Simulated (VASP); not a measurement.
# GaN (F-43m) in VASP: single point with PBE

Aim: the single point of GaN with PBE.

Everything below comes from runs of VASP 6.6.1. Logs are shortened: lines on timing, memory, paths and dates and some standing lists are left out, and cuts for length are marked.

## Step 1: The cell of the first run

Symmetry: F-43m, No. 216, cubic system. The conventional cell has a = 4.549 Å, b = 4.549 Å, c = 4.549 Å, α = 90.00°, β = 90.00°, γ = 90.00°. Ga (site symmetry -43m) has 4 N at 1.97 Å within 2.6 Å. Within 2.6 Å of N (site symmetry -43m) lie 4 Ga at 1.97 Å.

## Step 2: Single point, PBE

INCAR reads:

```
SYSTEM = GaN
PREC = Accurate ; ENCUT = 600
EDIFF = 1E-6 ; ISMEAR = 0
SIGMA = 0.02 ; LREAL = .FALSE.
LASPH = .TRUE. ; NELM = 120
ALGO = Normal ; ISIF = 2
LWAVE = .FALSE. ; LCHARG = .FALSE.
GGA = PE ; NBANDS = 16
GGA_COMPAT = .FALSE.
```

KPOINTS reads:

```
Automatic mesh
0
G
  10 10 10
  0 0 0
```

POSCAR reads:

```
GaN
1.0
    0.0000000000      2.2744128221      2.2744128221
    2.2744128221      0.0000000000      2.2744128221
    2.2744128221      2.2744128221      0.0000000000
Ga N
1 1
Direct
    0.0000000000      0.0000000000      0.0000000000
    0.2500000000      0.2500000000      0.2500000000
```

Potentials or basis: VASP PAW PBE potentials, release 64 (Ga_d, N).

Started as:

```console
$ cat potpaw_PBE.64/Ga_d/POTCAR potpaw_PBE.64/N/POTCAR > POTCAR
$ mpirun -np 1 vasp_std > vasp.out
```

OUTCAR:

```text
SYSTEM = GaN
   PREC = Accurate
   ENCUT = 600
   EDIFF = 1E-6
   ISMEAR = 0
   LREAL = .FALSE.
   LASPH = .TRUE.
   NELM = 120
   ISIF = 2
   GGA = PE

 ion  position               nearest neighbor table
   1  0.000  0.000  0.000-   2 1.97   2 1.97   2 1.97   2 1.97
   2  0.250  0.250  0.250-   1 1.97   1 1.97   1 1.97   1 1.97

  LATTYP: Found a face centered cubic cell.
 ALAT       =     4.5488256442

  Lattice vectors:

 A1 = (   0.0000000000,   2.2744128221,   2.2744128221)
 A2 = (   2.2744128221,   0.0000000000,   2.2744128221)
 A3 = (   2.2744128221,   2.2744128221,   0.0000000000)

Analysis of symmetry for initial positions (statically):
=====================================================================
 Subroutine PRICEL returns:
 Original cell was already a primitive cell.

 Routine SETGRP: Setting up the symmetry group for a
 face centered cubic supercell.

 Subroutine GETGRP returns: Found 24 space group operations
 (whereof 24 operations were pure point group operations)
 out of a pool of 48 trial point group operations.

The static configuration has the point symmetry T_d .

Analysis of symmetry for dynamics (positions and initial velocities):
=====================================================================
 Subroutine PRICEL returns:
 Original cell was already a primitive cell.

 Routine SETGRP: Setting up the symmetry group for a
 face centered cubic supercell.

 Subroutine GETGRP returns: Found 24 space group operations
 (whereof 24 operations were pure point group operations)
 out of a pool of 48 trial point group operations.

The dynamic configuration has the point symmetry T_d .

 Subroutine INISYM returns: Found 24 space group operations
 (whereof 24 operations are pure point group operations),
 and found     1 'primitive' translations

----------------------------------------------------------------------------------------

                                     Primitive cell

  volume of cell :      23.5309

  direct lattice vectors                    reciprocal lattice vectors
     0.000000000  2.274412822  2.274412822    -0.219836960  0.219836960  0.219836960
     2.274412822  0.000000000  2.274412822     0.219836960 -0.219836960  0.219836960
     2.274412822  2.274412822  0.000000000     0.219836960  0.219836960 -0.219836960

  length of vectors
     3.216505459  3.216505459  3.216505459     0.380768784  0.380768784  0.380768784

  position of ions in fractional coordinates (direct lattice)
     0.000000000  0.000000000  0.000000000
     0.250000000  0.250000000  0.250000000

  ion indices of the primitive-cell ions
   primitive index   ion index
                 1           1
                 2           2

----------------------------------------------------------------------------------------

 KPOINTS: Automatic mesh

Automatic generation of k-mesh.
 Grid dimensions read from file:
 generate k-points for:   10   10   10

 Generating k-lattice:

  Cartesian coordinates                     Fractional coordinates (reciprocal lattice)
    -0.021983696  0.021983696  0.021983696     0.100000000  0.000000000  0.000000000
     0.021983696 -0.021983696  0.021983696     0.000000000  0.100000000  0.000000000
     0.021983696  0.021983696 -0.021983696     0.000000000  0.000000000  0.100000000

  Length of vectors
     0.038076878  0.038076878  0.038076878

  Shift w.r.t. Gamma in fractional coordinates (k-lattice)
     0.000000000  0.000000000  0.000000000

 Subroutine IBZKPT returns following result:
 ===========================================

 Found     47 irreducible k-points:

 Following reciprocal coordinates:
            Coordinates               Weight
  0.000000  0.000000  0.000000      1.000000
  0.100000  0.000000  0.000000      8.000000
  0.200000  0.000000  0.000000      8.000000
  0.300000  0.000000  0.000000      8.000000
  0.400000  0.000000  0.000000      8.000000
  0.500000  0.000000  0.000000      4.000000
[... 16 lines left out ...]
  0.300000  0.300000  0.000000      6.000000
  0.400000  0.300000  0.000000     24.000000
 [... further k-points ...]
   k-points           NKPTS =     47   k-points in BZ     NKDIM =     47   number of bands    NBANDS=     16
   number of dos      NEDOS =    301   number of ions     NIONS =      2
   total plane-waves  NPLWV =  21952
   dimension x,y,z NGX =    28 NGY =   28 NGZ =   28
   dimension x,y,z NGXF=    56 NGYF=   56 NGZF=   56
   ions per type =               1   1
   NGX,Y,Z   is equivalent  to a cutoff of  14.47, 14.47, 14.47 a.u.
   NGXF,Y,Z  is equivalent  to a cutoff of  28.94, 28.94, 28.94 a.u.
 SYSTEM =  GaN
   PREC   = accura    normal or accurate (medium, high low for compatibility)
   ISTART =      0    job   : 0-new  1-cont  2-samecut
   ICHARG =      2    charge: 1-file 2-atom 10-const
   ISPIN  =      1    spin polarized calculation?
   LNONCOLLINEAR =      F non collinear calculations
   LSORBIT =      F    spin-orbit coupling
   LASPH  =      T    aspherical Exc in radial PAW
   ENCUT  =  600.0 eV  44.10 Ry    6.64 a.u.   6.42  6.42  6.42*2*pi/ulx,y,z
   NELM   =    120;   NELMIN=  2; NELMDL= -5     # of ELM steps
   EDIFF  = 0.1E-05   stopping-criterion for ELM
   LREAL  =      F    real-space projection
   EDIFFG = 0.1E-04   stopping-criterion for IOM
   NSW    =      0    number of steps for IOM
   IBRION =     -1    ionic relax: 0-MD 1-quasi-New 2-CG
   NFREE  =      0    steps in history (QN), initial steepest desc. (CG)
   ISIF   =      2    stress and relaxation
   ISYM   =      2    0-nonsym 1-usesym 2-fastsym
   POTIM  = 0.5000    time-step for ionic-motion
   TEBEG  =    0.0;   TEEND  =   0.0 temperature during run
   PSTRESS=    0.0 pullay stress
   NELECT =      18.0000    total number of electrons
   NUPDOWN=      -1.0000    fix difference up-down
   EMIN   =  10.00;   EMAX   =-10.00  energy-range for DOS
   EFERMI =   0.00;   METHOD = LEGACY
   ISMEAR =     0;   SIGMA  =   0.02  broadening in eV -4-tet -1-fermi 0-gaus
   EFERMI_NEDOS =   21; number of points for ismear=-14 and -15
   IALGO  =     38    algorithm
   IMIX   =      4    mixing-type and parameters
     AMIX     =   0.40;   BMIX     =  1.00
     AMIX_MAG =   1.60;   BMIX_MAG =  1.00
  volume/ion in A,a.u.               =      11.77        79.40
  Fermi-wavevector in a.u.,A,eV,Ry     =   1.497223  2.829340 30.499847  2.241675
  Thomas-Fermi vector in A             =   2.609138
   LORBIT       =      0    0 simple, 1 ext, 2 COOP (PROOUT), +10 PAW based schemes
   GGA     = PE    functional components
   LHFCALC =     F    Hartree Fock is set to
   AEXX    =    0.0000 exact exchange contribution
   IVDW    =     0    specifies the selected vdW correction
   LEPSILON=     F    determine dielectric tensor
   LRPA    =     F    only Hartree local field effects (RPA)
 non-spin polarized calculation
 Gauss-broadening in eV      SIGMA  =   0.02
  energy-cutoff  :      600.00
  volume of cell :       23.53
 maximum number of plane-waves:       801
 NGX is ok and might be reduce to    28

 number of electron      18.0000002 magnetization

 Free energy of the ion-electron system (eV)
  ---------------------------------------------------
  ext. energy  EPLUGINS =         0.00000000
  ---------------------------------------------------
  free energy    TOTEN  =       -12.15503903 eV

  energy without entropy =      -12.15503903  energy(sigma->0) =      -12.15503903

 E-fermi :   5.0744     XC(G=0): -11.5196

 val. band max:        4.9844562936   @ k =   0.0000   0.0000   0.0000
 cond. band min:       6.5300279379   @ k =   0.0000   0.0000   0.0000
 fundamental gap:      1.5455716442
 Fermi energy:         5.0744245152

 k-point     1 :       0.0000    0.0000    0.0000
  band No.  band energies     occupation
      1     -10.7171      2.00000
      2      -8.4384      2.00000
      3      -8.4384      2.00000
      4      -8.4384      2.00000
      5      -8.1458      2.00000
      6      -8.1458      2.00000
[... 8 lines left out ...]
     15      23.6300      0.00000
     16      23.6300      0.00000

 k-point     2 :       0.1000    0.0000    0.0000
  band No.  band energies     occupation
      1     -10.6137      2.00000
      2      -8.4259      2.00000
      3      -8.4259      2.00000
      4      -8.3974      2.00000
      5      -8.1469      2.00000
      6      -8.1469      2.00000
[... 8 lines left out ...]
     15      22.3491      0.00000
     16      22.3491      0.00000

 k-point     3 :       0.2000    0.0000    0.0000
  band No.  band energies     occupation
      1     -10.3572      2.00000
      2      -8.3968      2.00000
      3      -8.3968      2.00000
      4      -8.2282      2.00000
      5      -8.1457      2.00000
      6      -8.1457      2.00000
[... 8 lines left out ...]
     15      21.5906      0.00000
     16      21.5906      0.00000

 k-point     4 :       0.3000    0.0000    0.0000
  band No.  band energies     occupation
      1     -10.0940      2.00000
      2      -8.3710      2.00000
      3      -8.3710      2.00000
      4      -8.1331      2.00000
      5      -8.1331      2.00000
      6      -7.8279      2.00000
[... 8 lines left out ...]
     15      22.0378      0.00000
     16      22.0378      0.00000
[... 324 lines left out ...]
 k-point    22 :      -0.2000    0.2000    0.0000
  band No.  band energies     occupation
      1     -10.0138      2.00000
      2      -8.3556      2.00000
      3      -8.3427      2.00000
      4      -8.1658      2.00000
      5      -8.1526      2.00000
      6      -7.6589      2.00000
[... 8 lines left out ...]
     15      22.0763      0.00000
     16      25.2016      0.00000

 k-point    23 :       0.3000    0.3000    0.0000
  band No.  band energies     occupation
      1      -9.9384      2.00000
      2      -8.2958      2.00000
      3      -8.2638      2.00000
      4      -8.2638      2.00000
      5      -8.0993      2.00000
      6      -7.6359      2.00000
[... 8 lines left out ...]
     15      26.7516      0.00000
     16      26.9816      0.00000

 k-point    24 :       0.4000    0.3000    0.0000
  band No.  band energies     occupation
      1      -9.8405      2.00000
      2      -8.3146      2.00000
      3      -8.2321      2.00000
      4      -8.2320      2.00000
      5      -8.0899      2.00000
      6      -7.1885      2.00000
[... 8 lines left out ...]
     15      26.8408      0.00000
     16      27.1113      0.00000

 [... further k-points ...]
[... 5 lines left out ...]
  --------------------------------------------------------------------------------------
  -------------------------------------------------------------------------------------
  Total       -0.0119072     -0.0119072     -0.0119072      0.0000000      0.0000000      0.0000000
  in kB       -0.8107431     -0.8107431     -0.8107431      0.0000000      0.0000000      0.0000000
  external PRESSURE =      -0.8107431 kB  Pullay stress =       0.0000000 kB

 VOLUME and BASIS-vectors are now :
 -----------------------------------------------------------------------------
  energy-cutoff  :      600.00
  volume of cell :       23.53
      direct lattice vectors                 reciprocal lattice vectors
     0.000000000  2.274412822  2.274412822    -0.219836960  0.219836960  0.219836960
     2.274412822  0.000000000  2.274412822     0.219836960 -0.219836960  0.219836960
     2.274412822  2.274412822  0.000000000     0.219836960  0.219836960 -0.219836960

 POSITION                                       TOTAL-FORCE (eV/Angst)
 -----------------------------------------------------------------------------------
      0.00000      0.00000      0.00000         0.000000      0.000000      0.000000
      1.13721      1.13721      1.13721        -0.000000     -0.000000     -0.000000
 -----------------------------------------------------------------------------------
    total drift:                                0.000000      0.000000      0.000000

  FREE ENERGIE OF THE ION-ELECTRON SYSTEM (eV)
  ---------------------------------------------------
  free  energy   TOTEN  =       -12.1550390323 eV

  energy  without entropy=      -12.1550390323  energy(sigma->0) =      -12.15503903
```

Run time: 23 s. Hardware: 1 thread of Intel Xeon 8481C, shared host; peak memory 0.17 GiB.

Results:

* Free energy: -12.1550 eV
* Pressure: -0.1 GPa
* Band gap on the k mesh: 1.55 eV
